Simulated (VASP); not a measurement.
# EuS (rocksalt type) (Fm-3m) in VASP: single point with PBE

Aim: the single point of EuS (rocksalt type) with PBE.

Everything below comes from runs of VASP 6.6.1. Logs are shortened: lines on timing, memory, paths and dates and some standing lists are left out, and cuts for length are marked.

### Step 1. The cell of the first run

The structure is cubic, space group Fm-3m (No. 225). Conventional cell: a = 5.848 Å, b = 5.848 Å, c = 5.848 Å, α = 90.00°, β = 90.00°, γ = 90.00°. Within 3.9 Å of Eu (site symmetry m-3m) lie 6 S at 2.92 Å. Within 3.9 Å of S (site symmetry m-3m) lie 6 Eu at 2.92 Å.

### Step 2. Single point, PBE

Contents of POSCAR:

```
EuS
1.0
    0.0000000000      2.9242242605      2.9242242605
    2.9242242605      0.0000000000      2.9242242605
    2.9242242605      2.9242242605      0.0000000000
Eu S
1 1
Direct
    0.0000000000      0.0000000000      0.0000000000
    0.5000000000      0.5000000000      0.5000000000
```

Contents of INCAR.step1:

```
ALGO     = Normal         # electronic algorithm
EDIFF    = 1E-6           # SCF threshold, eV
ENCUT    = 520            # plane-wave cutoff, eV
GGA      = PE             # functional
GGA_COMPAT= F            
ISIF     = 2              # what is computed and relaxed
ISMEAR   = -1             # smearing method
LASPH    = T              # aspherical terms in the spheres
LCHARG   = T              # write CHGCAR
LMAXMIX  = 6              # l up to which the mixer works
LORBIT   = 11             # projections on sites
LREAL    = F              # projectors in reciprocal space
LWAVE    = F              # write WAVECAR
NBANDS   = 18             # bands
NEDOS    = 2001           # points of the DOS
NELM     = 200            # most SCF steps
PREC     = Accurate       # precision mode
SIGMA    = 0.08           # smearing width, eV
```

Contents of KPOINTS.step1:

```
k-points
0
Gamma
  10 10 10
```

Contents of INCAR.step2:

```
ALGO     = Normal         # electronic algorithm
EDIFF    = 1E-6           # SCF threshold, eV
ENCUT    = 520            # plane-wave cutoff, eV
GGA      = PE             # functional
GGA_COMPAT= F            
ICHARG   = 11             # starting density
ISIF     = 2              # what is computed and relaxed
ISMEAR   = -5             # smearing method
LASPH    = T              # aspherical terms in the spheres
LCHARG   = F              # write CHGCAR
LMAXMIX  = 6              # l up to which the mixer works
LORBIT   = 10             # projections on sites
LREAL    = F              # projectors in reciprocal space
LWAVE    = F              # write WAVECAR
NBANDS   = 18             # bands
NEDOS    = 1001           # points of the DOS
NELM     = 200            # most SCF steps
PREC     = Accurate       # precision mode
SIGMA    = 0.08           # smearing width, eV
```

Contents of KPOINTS.step2:

```
k-points
0
Gamma
  15 15 15
```

Potentials or basis: VASP PAW PBE potentials, release 64 (Eu, S).

Command:

```sh
cat potpaw_PBE.64/Eu/POTCAR potpaw_PBE.64/S/POTCAR > POTCAR
cp INCAR.step1 INCAR
cp KPOINTS.step1 KPOINTS
mpirun -np 1 vasp_std > vasp.out
cp INCAR.step2 INCAR
cp KPOINTS.step2 KPOINTS
mpirun -np 1 vasp_std > vasp.out
```

OUTCAR:

```text
EDIFF = 1E-6
   ENCUT = 520
   GGA = PE
   ICHARG = 11
   ISIF = 2
   ISMEAR = -5
   LASPH = T
   LORBIT = 10
   LREAL = F
   NELM = 200
   PREC = Accurate

 ion  position               nearest neighbor table
   1  0.000  0.000  0.000-   2 2.92   2 2.92   2 2.92   2 2.92   2 2.92   2 2.92
   2  0.500  0.500  0.500-   1 2.92   1 2.92   1 2.92   1 2.92   1 2.92   1 2.92

  LATTYP: Found a face centered cubic cell.
 ALAT       =     5.8484485210

  Lattice vectors:

 A1 = (   0.0000000000,   2.9242242605,   2.9242242605)
 A2 = (   2.9242242605,   0.0000000000,   2.9242242605)
 A3 = (   2.9242242605,   2.9242242605,   0.0000000000)

Analysis of symmetry for initial positions (statically):
=====================================================================
 Subroutine PRICEL returns:
 Original cell was already a primitive cell.

 Routine SETGRP: Setting up the symmetry group for a
 face centered cubic supercell.

 Subroutine GETGRP returns: Found 48 space group operations
 (whereof 48 operations were pure point group operations)
 out of a pool of 48 trial point group operations.

The static configuration has the point symmetry O_h .

Analysis of symmetry for dynamics (positions and initial velocities):
=====================================================================
 Subroutine PRICEL returns:
 Original cell was already a primitive cell.

 Routine SETGRP: Setting up the symmetry group for a
 face centered cubic supercell.

 Subroutine GETGRP returns: Found 48 space group operations
 (whereof 48 operations were pure point group operations)
 out of a pool of 48 trial point group operations.

The dynamic configuration has the point symmetry O_h .

 Subroutine INISYM returns: Found 48 space group operations
 (whereof 48 operations are pure point group operations),
 and found     1 'primitive' translations

----------------------------------------------------------------------------------------

                                     Primitive cell

  volume of cell :      50.0106

  direct lattice vectors                    reciprocal lattice vectors
     0.000000000  2.924224260  2.924224260    -0.170985518  0.170985518  0.170985518
     2.924224260  0.000000000  2.924224260     0.170985518 -0.170985518  0.170985518
     2.924224260  2.924224260  0.000000000     0.170985518  0.170985518 -0.170985518

  length of vectors
     4.135477609  4.135477609  4.135477609     0.296155605  0.296155605  0.296155605

  position of ions in fractional coordinates (direct lattice)
     0.000000000  0.000000000  0.000000000
     0.500000000  0.500000000  0.500000000

  ion indices of the primitive-cell ions
   primitive index   ion index
                 1           1
                 2           2

----------------------------------------------------------------------------------------

 KPOINTS: k-points

Automatic generation of k-mesh.
 Grid dimensions read from file:
 generate k-points for:   15   15   15

 Generating k-lattice:

  Cartesian coordinates                     Fractional coordinates (reciprocal lattice)
    -0.011399035  0.011399035  0.011399035     0.066666667  0.000000000  0.000000000
     0.011399035 -0.011399035  0.011399035     0.000000000  0.066666667  0.000000000
     0.011399035  0.011399035 -0.011399035     0.000000000  0.000000000  0.066666667

  Length of vectors
     0.019743707  0.019743707  0.019743707

  Shift w.r.t. Gamma in fractional coordinates (k-lattice)
     0.000000000  0.000000000  0.000000000

 TETIRR: Found    484 inequivalent tetrahedra from    20250

 Subroutine IBZKPT returns following result:
 ===========================================

 Found    120 irreducible k-points:

 Following reciprocal coordinates:
            Coordinates               Weight
  0.000000  0.000000  0.000000      1.000000
  0.066667  0.000000  0.000000      8.000000
  0.133333  0.000000  0.000000      8.000000
  0.200000  0.000000  0.000000      8.000000
  0.266667  0.000000  0.000000      8.000000
  0.333333  0.000000  0.000000      8.000000
[... 16 lines left out ...]
  0.133333  0.133333  0.000000      6.000000
  0.200000  0.133333  0.000000     24.000000
 [... further k-points ...]
   k-points           NKPTS =    120   k-points in BZ     NKDIM =    120   number of bands    NBANDS=     18
   number of dos      NEDOS =   1001   number of ions     NIONS =      2
   total plane-waves  NPLWV =  32768
   dimension x,y,z NGX =    32 NGY =   32 NGZ =   32
   dimension x,y,z NGXF=    64 NGYF=   64 NGZF=   64
   ions per type =               1   1
   NGX,Y,Z   is equivalent  to a cutoff of  12.86, 12.86, 12.86 a.u.
   NGXF,Y,Z  is equivalent  to a cutoff of  25.73, 25.73, 25.73 a.u.
 SYSTEM =  unknown system
   PREC   = accura    normal or accurate (medium, high low for compatibility)
   ISTART =      0    job   : 0-new  1-cont  2-samecut
   ICHARG =     11    charge: 1-file 2-atom 10-const
   ISPIN  =      1    spin polarized calculation?
   LNONCOLLINEAR =      F non collinear calculations
   LSORBIT =      F    spin-orbit coupling
   LASPH  =      T    aspherical Exc in radial PAW
   ENCUT  =  520.0 eV  38.22 Ry    6.18 a.u.   7.69  7.69  7.69*2*pi/ulx,y,z
   NELM   =    200;   NELMIN=  2; NELMDL=  0     # of ELM steps
   EDIFF  = 0.1E-05   stopping-criterion for ELM
   LREAL  =      F    real-space projection
   EDIFFG = 0.1E-04   stopping-criterion for IOM
   NSW    =      0    number of steps for IOM
   IBRION =     -1    ionic relax: 0-MD 1-quasi-New 2-CG
   NFREE  =      0    steps in history (QN), initial steepest desc. (CG)
   ISIF   =      2    stress and relaxation
   ISYM   =      2    0-nonsym 1-usesym 2-fastsym
   POTIM  = 0.5000    time-step for ionic-motion
   TEBEG  =    0.0;   TEEND  =   0.0 temperature during run
   PSTRESS=    0.0 pullay stress
   NELECT =      23.0000    total number of electrons
   NUPDOWN=      -1.0000    fix difference up-down
   EMIN   =  10.00;   EMAX   =-10.00  energy-range for DOS
   EFERMI =   0.00;   METHOD = LEGACY
   ISMEAR =    -5;   SIGMA  =   0.08  broadening in eV -4-tet -1-fermi 0-gaus
   EFERMI_NEDOS =   21; number of points for ismear=-14 and -15
   IALGO  =     38    algorithm
   IMIX   =      4    mixing-type and parameters
     AMIX     =   0.40;   BMIX     =  1.00
     AMIX_MAG =   1.60;   BMIX_MAG =  1.00
  volume/ion in A,a.u.               =      25.01       168.74
  Fermi-wavevector in a.u.,A,eV,Ry     =   1.263660  2.387970 21.726267  1.596836
  Thomas-Fermi vector in A             =   2.397005
   LORBIT       =     10    0 simple, 1 ext, 2 COOP (PROOUT), +10 PAW based schemes
   GGA     = PE    functional components
   LHFCALC =     F    Hartree Fock is set to
   AEXX    =    0.0000 exact exchange contribution
   IVDW    =     0    specifies the selected vdW correction
   LEPSILON=     F    determine dielectric tensor
   LRPA    =     F    only Hartree local field effects (RPA)
 non-spin polarized calculation
 Fermi weights with tetrahedron method with Bloechl corrections
  energy-cutoff  :      520.00
  volume of cell :       50.01
 maximum number of plane-waves:      1367

 number of electron      22.9999996 magnetization

 Free energy of the ion-electron system (eV)
  ---------------------------------------------------
  ext. energy  EPLUGINS =         0.00000000
  ---------------------------------------------------
  free energy    TOTEN  =       -12.63136052 eV

  energy without entropy =      -12.63136052  energy(sigma->0) =      -12.63136052

 E-fermi :   4.6408     XC(G=0): -10.0243

 val. band max:        4.6448168961   @ k =   0.1333   0.1333   0.0000
 cond. band min:       4.6394236702   @ k =   0.4000   0.2667   0.0000
 fundamental gap:     -0.0053932259
 Fermi energy:         4.6407905024

 k-point     1 :       0.0000    0.0000    0.0000
  band No.  band energies     occupation
      1     -36.3857      2.00000
      2     -15.2142      2.00000
      3     -15.2142      2.00000
      4     -15.2142      2.00000
      5      -9.0492      2.00000
      6       1.8093      2.00000
[... 10 lines left out ...]
     17       5.8468      0.00000
     18       5.8765      0.00000

 k-point     2 :       0.0667    0.0000    0.0000
  band No.  band energies     occupation
      1     -36.3849      2.00000
      2     -15.2346      2.00000
      3     -15.2155      2.00000
      4     -15.2155      2.00000
      5      -9.0081      2.00000
      6       1.6341      2.00000
[... 10 lines left out ...]
     17       5.9450      0.00000
     18       6.1105      0.00000

 k-point     3 :       0.1333    0.0000    0.0000
  band No.  band energies     occupation
      1     -36.3828      2.00000
      2     -15.2914      2.00000
      3     -15.2191      2.00000
      4     -15.2191      2.00000
      5      -8.8918      2.00000
      6       1.1981      2.00000
[... 10 lines left out ...]
     17       6.2030      0.00000
     18       6.2117      0.00000

 k-point     4 :       0.2000    0.0000    0.0000
  band No.  band energies     occupation
      1     -36.3796      2.00000
      2     -15.3724      2.00000
      3     -15.2245      2.00000
      4     -15.2245      2.00000
      5      -8.7198      2.00000
      6       0.6569      2.00000
[... 10 lines left out ...]
     17       6.5844      0.00000
     18       6.5853      0.00000

 k-point     5 :       0.2667    0.0000    0.0000
  band No.  band energies     occupation
      1     -36.3759      2.00000
      2     -15.4618      2.00000
      3     -15.2306      2.00000
      4     -15.2306      2.00000
      5      -8.5203      2.00000
      6       0.1228      2.00000
[... 10 lines left out ...]
     17       7.0680      0.00000
     18       7.0706      0.00000

 k-point     6 :       0.3333    0.0000    0.0000
  band No.  band energies     occupation
      1     -36.3724      2.00000
      2     -15.5441      2.00000
      3     -15.2365      2.00000
      4     -15.2365      2.00000
      5      -8.3263      2.00000
      6      -0.3347      2.00000
[... 307 lines left out ...]
 k-point    21 :      -0.1333    0.0667    0.0000
  band No.  band energies     occupation
      1     -36.3812      2.00000
      2     -15.3240      2.00000
      3     -15.2339      2.00000
      4     -15.2165      2.00000
      5      -8.8126      2.00000
      6       0.8961      2.00000
[... 10 lines left out ...]
     17       6.2233      0.00000
     18       6.5860      0.00000

 k-point    22 :      -0.0667    0.0667    0.0000
  band No.  band energies     occupation
      1     -36.3837      2.00000
      2     -15.2631      2.00000
      3     -15.2244      2.00000
      4     -15.2145      2.00000
      5      -8.9433      2.00000
      6       1.3460      2.00000
[... 10 lines left out ...]
     17       6.0538      0.00000
     18       6.1994      0.00000

 k-point    23 :       0.1333    0.1333    0.0000
  band No.  band energies     occupation
      1     -36.3818      2.00000
      2     -15.2876      2.00000
      3     -15.2335      2.00000
      4     -15.2335      2.00000
      5      -8.8604      2.00000
      6       0.8671      2.00000
[... 10 lines left out ...]
     17       6.4505      0.00000
     18       6.7192      0.00000

 k-point    24 :       0.2000    0.1333    0.0000
  band No.  band energies     occupation
      1     -36.3794      2.00000
      2     -15.3375      2.00000
      3     -15.2428      2.00000
      4     -15.2389      2.00000
      5      -8.7561      2.00000
      6       0.5407      2.00000
[... 10 lines left out ...]
     17       6.8265      0.00000
     18       7.0894      0.00000

 [... further k-points ...]

------------------------ aborting loop because EDIFF is reached ----------------------------------------

  FORCE on cell =-STRESS in cart. coord.  units (eV):
  Direction    XX          YY          ZZ          XY          YZ          ZX
  --------------------------------------------------------------------------------------
  -------------------------------------------------------------------------------------
  Total       -2.9314392     -2.9314392     -2.9314392      0.0000000      0.0000000      0.0000000
  in kB      -93.9138087    -93.9138087    -93.9138087      0.0000000      0.0000000      0.0000000
  external PRESSURE =     -93.9138087 kB  Pullay stress =       0.0000000 kB

 VOLUME and BASIS-vectors are now :
 -----------------------------------------------------------------------------
  energy-cutoff  :      520.00
  volume of cell :       50.01
      direct lattice vectors                 reciprocal lattice vectors
     0.000000000  2.924224260  2.924224260    -0.170985518  0.170985518  0.170985518
     2.924224260  0.000000000  2.924224260     0.170985518 -0.170985518  0.170985518
     2.924224260  2.924224260  0.000000000     0.170985518  0.170985518 -0.170985518

 POSITION                                       TOTAL-FORCE (eV/Angst)
 -----------------------------------------------------------------------------------
      0.00000      0.00000      0.00000         0.000000      0.000000      0.000000
      2.92422      2.92422      2.92422         0.000000      0.000000     -0.000000
 -----------------------------------------------------------------------------------
    total drift:                                0.000000     -0.000000     -0.000000

  FREE ENERGIE OF THE ION-ELECTRON SYSTEM (eV)
  ---------------------------------------------------
  free  energy   TOTEN  =       -12.6313605192 eV

  energy  without entropy=      -12.6313605192  energy(sigma->0) =      -12.63136052

 total charge

# of ion       s       p       d       f       tot
--------------------------------------------------
    1        2.017   5.671   0.406   6.415  14.509
    2        1.316   2.413   0.000   0.000   3.729
--------------------------------------------------
tot          3.333   8.084   0.406   6.415  18.238
```

Run time: 5.4 min. Hardware: 1 thread of Oxide Virtual Turin-like, shared host; peak memory 0.23 GiB.

Results:

- Valence electrons inside the program's atomic spheres: Eu 14.51; S 3.73

Levels at points of the mesh, in eV from the Fermi level:
| k point | band 8 | band 9 | band 10 | band 11 | band 12 | band 13 | band 14 | band 15 |
| --- | --- | --- | --- | --- | --- | --- | --- | --- |
| (0.00, 0.00, 0.00) | -2.83 | -0.07 | 0.05 | 0.05 | 0.05 | 0.40 | 0.40 | 0.40 |

Caveat: spin-orbit coupling is left out, which moves the levels of the heavy elements; an odd number of electrons without spin polarisation forces a metal; a magnetic or distorted state may lie lower; the run has no spin polarisation; semilocal functionals describe open f shells poorly, which spoils levels, moments and volumes.
